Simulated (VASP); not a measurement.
# Be in VASP: settings compared

The runs below take Be through single point, with PBE, PBEsol.

All numbers are computed with VASP 6.6.1; they aren't measurements. Logs are shortened: lines on timing, memory, paths and dates and some standing lists are left out, and cuts for length are marked.

### 1 The cell of the first run

Symmetry: Fm-3m, No. 225, cubic system. Conventional cell: a = 3.158 Å, b = 3.158 Å, c = 3.158 Å, α = 90.00°, β = 90.00°, γ = 90.00°. Be (site symmetry m-3m) has 12 Be at 2.23 Å within 3.0 Å.

### 2 Single point, PBE

Contents of INCAR:

```
SYSTEM = Be
PREC = Accurate ; ENCUT = 520
EDIFF = 1E-6 ; ISMEAR = -1
SIGMA = 0.08 ; LREAL = .FALSE.
LASPH = .TRUE. ; NELM = 100
ALGO = Normal ; ISIF = 2
LWAVE = .FALSE. ; LCHARG = .FALSE.
GGA = PE ; NBANDS = 7
```

Contents of KPOINTS:

```
Automatic mesh
0
G
  20 20 20
  0 0 0
```

Contents of POSCAR:

```
Be
1.0
    0.0000000000      1.5789469881      1.5789469881
    1.5789469881      0.0000000000      1.5789469881
    1.5789469881      1.5789469881      0.0000000000
Be
1
Direct
    0.0000000000      0.0000000000      0.0000000000
```

Potentials or basis: VASP PAW PBE potentials, release 64 (Be).

The run is started by

```bash
cat potpaw_PBE.64/Be/POTCAR > POTCAR
mpirun -np 1 vasp_std > vasp.out
```

OUTCAR:

```text
SYSTEM = Be
   PREC = Accurate
   ENCUT = 520
   EDIFF = 1E-6
   ISMEAR = -1
   LREAL = .FALSE.
   LASPH = .TRUE.
   NELM = 100
   ISIF = 2
   GGA = PE

 ion  position               nearest neighbor table
   1  0.000  0.000  0.000-

  LATTYP: Found a face centered cubic cell.
 ALAT       =     3.1578939762

  Lattice vectors:

 A1 = (   0.0000000000,   1.5789469881,   1.5789469881)
 A2 = (   1.5789469881,   0.0000000000,   1.5789469881)
 A3 = (   1.5789469881,   1.5789469881,   0.0000000000)

Analysis of symmetry for initial positions (statically):
=====================================================================
 Subroutine PRICEL returns:
 Original cell was already a primitive cell.

 Routine SETGRP: Setting up the symmetry group for a
 face centered cubic supercell.

 Subroutine GETGRP returns: Found 48 space group operations
 (whereof 48 operations were pure point group operations)
 out of a pool of 48 trial point group operations.

The static configuration has the point symmetry O_h .

Analysis of symmetry for dynamics (positions and initial velocities):
=====================================================================
 Subroutine PRICEL returns:
 Original cell was already a primitive cell.

 Routine SETGRP: Setting up the symmetry group for a
 face centered cubic supercell.

 Subroutine GETGRP returns: Found 48 space group operations
 (whereof 48 operations were pure point group operations)
 out of a pool of 48 trial point group operations.

The dynamic configuration has the point symmetry O_h .

 Subroutine INISYM returns: Found 48 space group operations
 (whereof 48 operations are pure point group operations),
 and found     1 'primitive' translations

----------------------------------------------------------------------------------------

                                     Primitive cell

  volume of cell :       7.8729

  direct lattice vectors                    reciprocal lattice vectors
     0.000000000  1.578946988  1.578946988    -0.316666743  0.316666743  0.316666743
     1.578946988  0.000000000  1.578946988     0.316666743 -0.316666743  0.316666743
     1.578946988  1.578946988  0.000000000     0.316666743  0.316666743 -0.316666743

  length of vectors
     2.232968245  2.232968245  2.232968245     0.548482888  0.548482888  0.548482888

  position of ions in fractional coordinates (direct lattice)
     0.000000000  0.000000000  0.000000000

  ion indices of the primitive-cell ions
   primitive index   ion index
                 1           1

----------------------------------------------------------------------------------------

 KPOINTS: Automatic mesh

Automatic generation of k-mesh.
 Grid dimensions read from file:
 generate k-points for:   20   20   20

 Generating k-lattice:

  Cartesian coordinates                     Fractional coordinates (reciprocal lattice)
    -0.015833337  0.015833337  0.015833337     0.050000000  0.000000000  0.000000000
     0.015833337 -0.015833337  0.015833337     0.000000000  0.050000000  0.000000000
     0.015833337  0.015833337 -0.015833337     0.000000000  0.000000000  0.050000000

  Length of vectors
     0.027424144  0.027424144  0.027424144

  Shift w.r.t. Gamma in fractional coordinates (k-lattice)
     0.000000000  0.000000000  0.000000000

 Subroutine IBZKPT returns following result:
 ===========================================

 Found    256 irreducible k-points:

 Following reciprocal coordinates:
            Coordinates               Weight
  0.000000  0.000000  0.000000      1.000000
  0.050000  0.000000  0.000000      8.000000
  0.100000  0.000000  0.000000      8.000000
  0.150000  0.000000  0.000000      8.000000
  0.200000  0.000000  0.000000      8.000000
  0.250000  0.000000  0.000000      8.000000
[... 16 lines left out ...]
 -0.400000  0.050000  0.000000     24.000000
 -0.350000  0.050000  0.000000     24.000000
 [... further k-points ...]
   k-points           NKPTS =    256   k-points in BZ     NKDIM =    256   number of bands    NBANDS=      7
   number of dos      NEDOS =    301   number of ions     NIONS =      1
   total plane-waves  NPLWV =   5832
   dimension x,y,z NGX =    18 NGY =   18 NGZ =   18
   dimension x,y,z NGXF=    36 NGYF=   36 NGZF=   36
   ions per type =               1
   NGX,Y,Z   is equivalent  to a cutoff of  13.40, 13.40, 13.40 a.u.
   NGXF,Y,Z  is equivalent  to a cutoff of  26.80, 26.80, 26.80 a.u.
 SYSTEM =  Be
   PREC   = accura    normal or accurate (medium, high low for compatibility)
   ISTART =      0    job   : 0-new  1-cont  2-samecut
   ICHARG =      2    charge: 1-file 2-atom 10-const
   ISPIN  =      1    spin polarized calculation?
   LNONCOLLINEAR =      F non collinear calculations
   LSORBIT =      F    spin-orbit coupling
   LASPH  =      T    aspherical Exc in radial PAW
   ENCUT  =  520.0 eV  38.22 Ry    6.18 a.u.   4.15  4.15  4.15*2*pi/ulx,y,z
   NELM   =    100;   NELMIN=  2; NELMDL= -5     # of ELM steps
   EDIFF  = 0.1E-05   stopping-criterion for ELM
   LREAL  =      F    real-space projection
   EDIFFG = 0.1E-04   stopping-criterion for IOM
   NSW    =      0    number of steps for IOM
   IBRION =     -1    ionic relax: 0-MD 1-quasi-New 2-CG
   NFREE  =      0    steps in history (QN), initial steepest desc. (CG)
   ISIF   =      2    stress and relaxation
   ISYM   =      2    0-nonsym 1-usesym 2-fastsym
   POTIM  = 0.5000    time-step for ionic-motion
   TEBEG  =    0.0;   TEEND  =   0.0 temperature during run
   PSTRESS=    0.0 pullay stress
   NELECT =       2.0000    total number of electrons
   NUPDOWN=      -1.0000    fix difference up-down
   EMIN   =  10.00;   EMAX   =-10.00  energy-range for DOS
   EFERMI =   0.00;   METHOD = LEGACY
   ISMEAR =    -1;   SIGMA  =   0.08  broadening in eV -4-tet -1-fermi 0-gaus
   EFERMI_NEDOS =   21; number of points for ismear=-14 and -15
   IALGO  =     38    algorithm
   IMIX   =      4    mixing-type and parameters
     AMIX     =   0.40;   BMIX     =  1.00
     AMIX_MAG =   1.60;   BMIX_MAG =  1.00
  volume/ion in A,a.u.               =       7.87        53.13
  Fermi-wavevector in a.u.,A,eV,Ry     =   1.036829  1.959323 14.626468  1.075015
  Thomas-Fermi vector in A             =   2.171239
   LORBIT       =      0    0 simple, 1 ext, 2 COOP (PROOUT), +10 PAW based schemes
   GGA     = PE    functional components
   LHFCALC =     F    Hartree Fock is set to
   AEXX    =    0.0000 exact exchange contribution
   IVDW    =     0    specifies the selected vdW correction
   LEPSILON=     F    determine dielectric tensor
   LRPA    =     F    only Hartree local field effects (RPA)
 non-spin polarized calculation
  energy-cutoff  :      520.00
  volume of cell :        7.87
 maximum number of plane-waves:       222
 NGX is ok and might be reduce to    18
   NGX =  9   NGY =  9   NGZ =  9

 number of electron       2.0000000 magnetization

 Free energy of the ion-electron system (eV)
  ---------------------------------------------------
  ext. energy  EPLUGINS =         0.00000000
  ---------------------------------------------------
  free energy    TOTEN  =        -3.68691479 eV

  energy without entropy =       -3.68453633  energy(sigma->0) =       -3.68572556

 E-fermi :   7.5340     XC(G=0): -10.6239

 val. band max:        7.5115941386   @ k =  -0.3500   0.3500   0.0000
 cond. band min:       7.5699884383   @ k =   0.5000   0.0000   0.0000
 fundamental gap:      0.0583942997
 Fermi energy:         7.5339861366

 k-point     1 :       0.0000    0.0000    0.0000
  band No.  band energies     occupation
      1      -4.3180      2.00000
      2      27.0026      0.00000
      3      27.0026      0.00000
      4      27.0026      0.00000
      5      36.6739      0.00000
      6      36.6739      0.00000
      7      36.6739      0.00000

 k-point     2 :       0.0500    0.0000    0.0000
  band No.  band energies     occupation
      1      -4.2351      2.00000
      2      26.3317      0.00000
      3      26.8590      0.00000
      4      26.8590      0.00000
      5      35.6383      0.00000
      6      36.9508      0.00000
      7      36.9508      0.00000

 k-point     3 :       0.1000    0.0000    0.0000
  band No.  band energies     occupation
      1      -3.9863      2.00000
      2      24.5170      0.00000
      3      26.4850      0.00000
      4      26.4850      0.00000
      5      34.9192      0.00000
      6      37.6602      0.00000
      7      37.6602      0.00000

 k-point     4 :       0.1500    0.0000    0.0000
  band No.  band energies     occupation
      1      -3.5719      2.00000
      2      22.0612      0.00000
      3      25.9974      0.00000
      4      25.9974      0.00000
      5      34.9393      0.00000
      6      38.3790      0.00000
      7      38.3790      0.00000

 k-point     5 :       0.2000    0.0000    0.0000
  band No.  band energies     occupation
      1      -2.9926      2.00000
      2      19.3935      0.00000
      3      25.4971      0.00000
      4      25.4971      0.00000
      5      35.4121      0.00000
      6      38.3112      0.00000
      7      38.3112      0.00000
[... 161 lines left out ...]
 k-point    22 :      -0.4500    0.0500    0.0000
  band No.  band energies     occupation
      1       2.1347      2.00000
      2       7.9095      0.01814
      3      23.5176      0.00000
      4      23.9657      0.00000
      5      32.3114      0.00000
      6      34.1849      0.00000
      7      37.8719      0.00000

 k-point    23 :      -0.4000    0.0500    0.0000
  band No.  band energies     occupation
      1       1.2235      2.00000
      2       9.2653      0.00000
      3      23.3648      0.00000
      4      24.3156      0.00000
      5      32.8321      0.00000
      6      34.2861      0.00000
      7      38.1876      0.00000

 k-point    24 :      -0.3500    0.0500    0.0000
  band No.  band energies     occupation
      1       0.1156      2.00000
      2      11.1933      0.00000
      3      23.3333      0.00000
      4      24.7252      0.00000
      5      33.5862      0.00000
      6      34.7088      0.00000
      7      38.5283      0.00000

 [... further k-points ...]

------------------------ aborting loop because EDIFF is reached ----------------------------------------

  FORCE on cell =-STRESS in cart. coord.  units (eV):
  Direction    XX          YY          ZZ          XY          YZ          ZX
  --------------------------------------------------------------------------------------
  -------------------------------------------------------------------------------------
  Total        0.0060118      0.0060118      0.0060118      0.0000000      0.0000000     -0.0000000
  in kB        1.2234325      1.2234325      1.2234325      0.0000000      0.0000000     -0.0000000
  external PRESSURE =       1.2234325 kB  Pullay stress =       0.0000000 kB

 VOLUME and BASIS-vectors are now :
 -----------------------------------------------------------------------------
  energy-cutoff  :      520.00
  volume of cell :        7.87
      direct lattice vectors                 reciprocal lattice vectors
     0.000000000  1.578946988  1.578946988    -0.316666743  0.316666743  0.316666743
     1.578946988  0.000000000  1.578946988     0.316666743 -0.316666743  0.316666743
     1.578946988  1.578946988  0.000000000     0.316666743  0.316666743 -0.316666743

 POSITION                                       TOTAL-FORCE (eV/Angst)
 -----------------------------------------------------------------------------------
      0.00000      0.00000      0.00000         0.000000      0.000000      0.000000
 -----------------------------------------------------------------------------------
    total drift:                                0.000000      0.000000      0.000000

  FREE ENERGIE OF THE ION-ELECTRON SYSTEM (eV)
  ---------------------------------------------------
  free  energy   TOTEN  =        -3.6869147904 eV

  energy  without entropy=       -3.6845363257  energy(sigma->0) =       -3.68572556
```

Wall time 6.3 s (1 thread of Intel Xeon Platinum 8488C (Sapphire Rapids), shared host); peak memory 0.12 GiB.

What came out:

* Free energy: -3.6869 eV
* Pressure: 0.1 GPa
* Band gap on the k mesh: zero (band 1 reaches 8.52 eV, above the bottom of band 2 at 7.51 eV)

### 3 Single point, PBE (z stretched by +4 % at fixed volume)

Contents of INCAR:

```
SYSTEM = Be
PREC     = Accurate       ! precision mode
ENCUT    = 520            ! plane-wave cutoff, eV
EDIFF    = 1E-7           ! SCF threshold, eV
ISMEAR   = -1             ! smearing method
SIGMA    = 0.08           ! smearing width, eV
LREAL    = .False.        ! projectors in reciprocal space
LASPH    = .True.         ! aspherical terms in the spheres
NELM     = 100            ! most SCF steps
ALGO     = Normal         ! electronic algorithm
ISIF     = 2              ! what is computed and relaxed
LWAVE    = .False.        ! write WAVECAR
LCHARG   = .False.        ! write CHGCAR
GGA      = PE             ! functional
NBANDS   = 7              ! bands
```

Contents of KPOINTS:

```
regular mesh
0
Gamma
  20 20 20
  0 0 0
```

Contents of POSCAR:

```
Be
1.0
    0.0000000000      1.5482849045      1.6421048677
    1.5482849045      0.0000000000      1.6421048677
    1.5482849045      1.5482849045      0.0000000000
Be
1
Direct
    0.0000000000      0.0000000000      0.0000000000
```

Potentials or basis: VASP PAW PBE potentials, release 64 (Be).

The run is started by

```bash
cat potpaw_PBE.64/Be/POTCAR > POTCAR
mpirun -np 1 vasp_std > vasp.out
```

It took 18 s on 1 thread of Intel Xeon Platinum 8488C (Sapphire Rapids), shared host; peak memory 0.13 GiB.

The run converged. Its results:

| Quantity | Value |
| --- | --- |
| Free energy | -3.6785 eV |
| Pressure | 0.4 GPa |
| Band gap on the k mesh | zero (band 1 reaches 8.66 eV, above the bottom of band 2 at 6.81 eV) |

Stress tensor (GPa, compression positive):
```
 3.86  0.00  0.00
 0.00  3.86  0.00
 0.00  0.00 -6.58
```

Levels at points of the mesh, in eV from the Fermi level:
| k point | band 1 | band 2 | band 3 | band 4 | band 5 |
| --- | --- | --- | --- | --- | --- |
| (0.00, 0.00, 0.00) | -11.92 | 19.39 | 19.40 | 19.40 | 28.77 |
| (0.50, 0.00, 0.00) | -5.33 | -0.01 | 15.47 | 17.34 | 24.92 |
| (0.50, 0.50, 0.00) | -3.53 | 2.71 | 10.50 | 10.50 | 16.14 |
| (0.50, 0.00, 0.50) | -2.28 | 4.35 | 8.70 | 9.37 | 14.70 |

### 4 Single point, PBE

Contents of INCAR:

```
SYSTEM = Be
  ALGO = Normal
  EDIFF = 1E-6
  ENCUT = 520
  GGA = PE
  ISIF = 2
  ISMEAR = -1
  LASPH = .True.
  LCHARG = .False.
  LREAL = .False.
  LWAVE = .False.
  NBANDS = 7
  NELM = 80
  PREC = Accurate
  SIGMA = 0.08
```

Contents of KPOINTS:

```
k-points
0
Gamma
  20 20 20
  0 0 0
```

Contents of POSCAR:

```
Be
1.0
    0.0000000000      1.5789469876      1.5789469876
    1.5789469876      0.0000000000      1.5789469876
    1.5789469876      1.5789469876      0.0000000000
Be
1
Direct
    0.0000000000      0.0000000000      0.0000000000
```

Potentials or basis: VASP PAW PBE potentials, release 64 (Be).

The run is started by

```bash
cat potpaw_PBE.64/Be/POTCAR > POTCAR
mpirun -np 1 vasp_std > vasp.out
```

OUTCAR:

```text
SYSTEM = Be
   EDIFF = 1E-6
   ENCUT = 520
   GGA = PE
   ISIF = 2
   ISMEAR = -1
   LASPH = .True.
   LREAL = .False.
   NELM = 80
   PREC = Accurate

 ion  position               nearest neighbor table
   1  0.000  0.000  0.000-

  LATTYP: Found a face centered cubic cell.
 ALAT       =     3.1578939752

  Lattice vectors:

 A1 = (   0.0000000000,   1.5789469876,   1.5789469876)
 A2 = (   1.5789469876,   0.0000000000,   1.5789469876)
[... 419 lines left out ...]
      7      38.5283      0.00000

 [... further k-points ...]

------------------------ aborting loop because EDIFF is reached ----------------------------------------

  FORCE on cell =-STRESS in cart. coord.  units (eV):
  Direction    XX          YY          ZZ          XY          YZ          ZX
  --------------------------------------------------------------------------------------
  -------------------------------------------------------------------------------------
  Total        0.0060118      0.0060118      0.0060118      0.0000000      0.0000000      0.0000000
  in kB        1.2234336      1.2234336      1.2234336      0.0000000      0.0000000      0.0000000
  external PRESSURE =       1.2234336 kB  Pullay stress =       0.0000000 kB

 VOLUME and BASIS-vectors are now :
 -----------------------------------------------------------------------------
  energy-cutoff  :      520.00
  volume of cell :        7.87
      direct lattice vectors                 reciprocal lattice vectors
     0.000000000  1.578946988  1.578946988    -0.316666743  0.316666743  0.316666743
     1.578946988  0.000000000  1.578946988     0.316666743 -0.316666743  0.316666743
     1.578946988  1.578946988  0.000000000     0.316666743  0.316666743 -0.316666743

 POSITION                                       TOTAL-FORCE (eV/Angst)
 -----------------------------------------------------------------------------------
      0.00000      0.00000      0.00000         0.000000      0.000000     -0.000000
 -----------------------------------------------------------------------------------
    total drift:                                0.000000     -0.000000     -0.000000

  FREE ENERGIE OF THE ION-ELECTRON SYSTEM (eV)
  ---------------------------------------------------
  free  energy   TOTEN  =        -3.6869147908 eV

  energy  without entropy=       -3.6845363261  energy(sigma->0) =       -3.68572556
```

stdout:

```text
POSCAR found type information on POSCAR Be
 POSCAR found :  1 types and       1 ions
 scaLAPACK will be used
 LDA part: xc-table for (Slater+PW92), standard interpolation
 POSCAR, INCAR and KPOINTS ok, starting setup
 FFT: planning ... GRIDC
 FFT: planning ... GRID_SOFT
 FFT: planning ... GRID
 WAVECAR not read
 entering main loop
```

Wall time 8.8 s (1 thread of Intel Xeon 6975P-C, shared host); peak memory 0.12 GiB.

What came out:

- Free energy: -3.6869 eV
- Pressure: 0.1 GPa
- Band gap on the k mesh: zero (band 1 reaches 8.52 eV, above the bottom of band 2 at 7.51 eV)

Levels at points of the mesh, in eV from the Fermi level:
```tsv
k point	band 1	band 2	band 3	band 4	band 5	band 6
(0.00, 0.00, 0.00)	-11.85	19.47	19.47	19.47	29.14	29.14
(0.50, 0.00, 0.00)	-5.27	0.04	16.53	16.53	26.28	26.28
(0.50, 0.50, 0.00)	-2.64	3.86	9.56	9.56	15.20	22.79
```

### 5 Single point, PBEsol

Contents of INCAR:

```
SYSTEM = Be
ALGO = Normal ; EDIFF = 1E-7
ENCUT = 520 ; GGA = PS
ISIF = 2 ; ISMEAR = -1
LASPH = .TRUE. ; LCHARG = .FALSE.
LREAL = .FALSE. ; LWAVE = .FALSE.
NBANDS = 7 ; NELM = 100
PREC = Accurate ; SIGMA = 0.08
```

Contents of KPOINTS:

```
k-points
0
G
  20 20 20
  0 0 0
```

POSCAR is that of step 4.

The run is started by

```bash
cat potpaw_PBE.64/Be/POTCAR > POTCAR
mpirun -np 1 vasp_std > vasp.out
```

It used 7.9 s of CPU time on 1 thread of Intel Xeon 6975P-C, with other jobs on the host.

Results (log left out):

| Item | Value |
| --- | --- |
| Free energy | -3.9197 eV |
| Pressure | -0.8 GPa |
| Band gap on the k mesh | zero (band 1 reaches 8.49 eV, above the bottom of band 2 at 7.49 eV) |

Levels at points of the mesh, in eV from the Fermi level:
```
           k point  band 1  band 2  band 3  band 4
(0.00, 0.00, 0.00)  -11.84   19.47   19.47   19.47
(0.50, 0.00, 0.00)   -5.28    0.06   16.53   16.53
(0.50, 0.50, 0.00)   -2.66    3.87    9.55    9.55
```

Caveat: the PAW data sets were made with another functional, which shifts forces and pressure a little.

### 6 The runs side by side

| level | cell | gap on the mesh (eV) | pressure (GPa) |
| --- | --- | --- | --- |
| PBE | a = 2.233 Å, angles 60.0°, 1 atom | none | 0.1 |
| PBE | a = 2.257, b = 2.257, c = 2.190 Å, angles 61.0, 61.0, 58.0°, 1 atom | none | 0.4 |
| PBEsol | a = 2.233 Å, angles 60.0°, 1 atom | none | -0.8 |

Alike in all rows: task single point; potentials or basis VASP PAW PBE potentials, release 64 (Be); no spin polarisation; k mesh 20 × 20 × 20; cutoff (eV) 520; smearing fermi-dirac 0.08 eV.

Caveats: the PAW data sets were made with another functional, which shifts forces and pressure a little (some runs).

Total energies depend on the potentials used, so only differences within one code and one set of settings carry meaning.
